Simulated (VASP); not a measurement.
**FeO: single point with PBE**

The system is FeO.

```
Fe O
1.0
     0.00000    2.15540    2.15540
     2.15540    0.00000    2.15540
     2.15540    2.15540    0.00000
Fe O
1 1
Direct
  0.00000 0.00000 0.00000
  0.50000 0.50000 0.50000
```

```
Program             : VASP 6.6.1
Task                : single point
Functional          : PBE
Potentials or basis : VASP PAW PBE potentials, release 64 (Fe, O)
Cutoff              : 520 eV
k mesh              : 11 × 11 × 11
Occupations         : fermi-dirac, width 0.05 eV
Spin                : no spin polarisation
```

```
Pressure               : -25.4 GPa
Band gap on the k mesh : zero (band 7 reaches 5.53 eV, above the bottom of band 8 at 4.71 eV)
```

Levels at points of the mesh, in eV from the Fermi level:
```tsv
k point	band 3	band 4	band 5	band 6	band 7	band 8	band 9	band 10	band 11	band 12
(0.00, 0.00, 0.00)	-3.61	-3.61	-1.27	-1.27	-1.27	-0.79	-0.79	1.01	16.24	18.22
```

Wall time 32 s on 1 thread of Intel Xeon 6975P-C, with other jobs on the host, peak memory 0.15 GiB.

Caveat: the run has no spin polarisation; semilocal functionals often make such compounds metallic where correlation or magnetic order opens a gap, which also shifts bond lengths. Spin polarisation is off, so any magnetic state and its effect on volume and gap are missing.
